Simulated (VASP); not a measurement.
Input of a VASP 6.6.1 run:

INCAR

```
  PREC = Accurate
  ENCUT = 520
  EDIFF = 1E-7
  ISMEAR = 0
  SIGMA = 0.01
  LREAL = Auto
  LASPH = T
  NELM = 80
  ALGO = Normal
  ISIF = 2
  LWAVE = F
  LCHARG = F
  GGA = PE
  IBRION = 2
  NSW = 65
  EDIFFG = -0.025
  NELECT = 128.0
  KPAR = 2
  NCORE = 2
```

The input KPOINTS:

```
Automatic mesh
0
Gamma
  2 2 2
  0.5 0.5 0.5
```

Contents of POSCAR:

```
Mg16S15Cl
1.0
    5.2297550321     -5.2297550321     -5.2297550321
   -5.2297550321     -5.2297550321      5.2297550321
   -5.2297550321      5.2297550321     -5.2297550321
Mg Cl S
16 1 15
Direct
    0.2500000000      0.2391889195      0.4891889195
    0.2500000000      0.5000000000      0.2500000000
    0.2500000000      0.7608110805      0.0108110805
   -0.0108110805      0.2391889195      0.7500000000
    0.2500000000      0.0000000000      0.7500000000
   -0.0108110805      0.5000000000      0.4891889195
    0.0000000000      0.7500000000      0.2500000000
    0.7500000000      0.2500000000      0.0000000000
    1.0000000000      1.0000000000      1.0000000000
    0.7500000000      0.5000000000      0.7500000000
    0.7500000000      0.7500000000      0.5000000000
    0.5000000000      0.2500000000      0.2500000000
    0.7500000000      0.0000000000      0.2500000000
    0.5108110805      0.5000000000      0.0108110805
    0.5108110805      0.7608110805      0.7500000000
    0.5000000000      0.0000000000      0.5000000000
    0.2500000000      0.5000000000      0.7500000000
    0.2500000000      0.7481353726      0.5018646274
    0.2500000000      0.0000000000      0.2500000000
    0.0018646274      0.5000000000     -0.0018646274
    0.2500000000      0.2518646274     -0.0018646274
    0.0018646274      0.7481353726      0.7500000000
    0.0018646274      0.0037292548      0.5018646274
    0.7500000000      0.5000000000      0.2500000000
    0.0018646274      0.2518646274      0.2537292548
    0.7462707452      0.7481353726     -0.0018646274
    0.7500000000      0.0000000000      0.7500000000
    0.4981353726      0.5000000000      0.5018646274
    0.7537292548      0.2518646274      0.5018646274
    0.4981353726      0.7481353726      0.2462707452
    0.4981353726     -0.0037292548     -0.0018646274
    0.4981353726      0.2518646274      0.7500000000
```

Potentials or basis: VASP PAW PBE potentials, release 64 (Mg, Cl, S).

Launch:

```console
$ cat potpaw_PBE.64/Mg/POTCAR potpaw_PBE.64/Cl/POTCAR potpaw_PBE.64/S/POTCAR > POTCAR
$ mpirun -np 4 vasp_std > vasp.out
```

Q: Estimate the energy gained by relaxing.

A: 0.0 meV/atom.

Forces in eV/Å, atoms in the order of the input:
```
Mg   0.018  0.000  0.000
Mg   0.000  0.000  0.000
Mg  -0.018  0.000  0.000
Mg   0.000  0.018  0.000
Mg   0.000  0.000  0.000
Mg   0.000  0.000  0.018
Mg   0.000  0.000  0.000
Mg   0.000  0.000  0.000
Mg   0.000  0.000  0.000
Mg   0.000  0.000  0.000
Mg   0.000  0.000  0.000
Mg   0.000  0.000  0.000
Mg   0.000  0.000  0.000
Mg   0.000  0.000 -0.018
Mg   0.000 -0.018  0.000
Mg   0.000  0.000  0.000
Cl   0.000  0.000  0.000
S    0.000  0.000  0.000
S    0.000  0.000  0.000
S    0.000  0.000  0.000
S    0.000  0.000  0.000
S    0.000  0.000  0.000
S    0.000  0.000  0.000
S    0.000  0.000  0.000
S    0.000  0.000  0.000
S    0.000  0.000  0.000
S    0.000  0.000  0.000
S    0.000  0.000  0.000
S    0.000  0.000  0.000
S    0.000  0.000  0.000
S    0.000  0.000  0.000
S    0.000  0.000  0.000
```

Caveat: the cell carries a net charge on a neutralising background, which shifts energy and pressure.

Time and hardware: the PBE relaxation behind this (32 atoms in its input) needed 1.9 min of wall time on 4 MPI ranks of AMD EPYC 7R43 (Zen 3). The host was shared with other jobs, which can slow a run.
